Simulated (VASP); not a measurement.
Input of a VASP 6.6.1 run:

INCAR

```
SYSTEM = Sn
ALGO     = Normal         ! electronic algorithm
EDIFF    = 1E-8           ! SCF threshold, eV
ENCUT    = 400            ! plane-wave cutoff, eV
GGA      = PS             ! functional
GGA_COMPAT= .False.      
ISIF     = 2              ! what is computed and relaxed
ISMEAR   = -1             ! smearing method
LASPH    = .True.         ! aspherical terms in the spheres
LCHARG   = .False.        ! write CHGCAR
LEFG     = .True.       
LREAL    = .False.        ! projectors in reciprocal space
LWAVE    = .False.        ! write WAVECAR
NBANDS   = 21             ! bands
NELM     = 120            ! most SCF steps
PREC     = Accurate       ! precision mode
SIGMA    = 0.05           ! smearing width, eV
```

The input KPOINTS:

```
k-points
0
Gamma
  4 4 4
  0 0 0
```

File POSCAR:

```
Sn
1.0
    0.0000000000      3.2333428000      3.2333428000
    3.2333428000      0.0000000000      3.2333428000
    3.2333428000      3.2333428000      0.0000000000
Sn
2
Direct
    0.0000000000      0.0000000000      0.0000000000
    0.2500000000      0.2500000000      0.2500000000
```

Potentials or basis: VASP PAW PBE potentials, release 64 (Sn_d).

Command:

```console
$ cat potpaw_PBE.64/Sn_d/POTCAR > POTCAR
$ mpirun -np 1 vasp_std > vasp.out
```

Question: Estimate the pressure.

Answer: 2.2 GPa.

Question: Predict the band gap on the k mesh.

Answer: Zero (bands 14 and 15 overlap by 0.13 eV).

Caveat: the k points lie up to 0.42 Å⁻¹ apart; the PAW data sets were made with another functional, which shifts forces and pressure a little; spin-orbit coupling is left out, which moves the levels of the heavy elements.

Time and hardware: the VASP run behind this (2 atoms in its input) needed 9.2 s of wall time on one MPI rank of Intel Xeon 8481C. The host was shared with other jobs, which can slow a run.
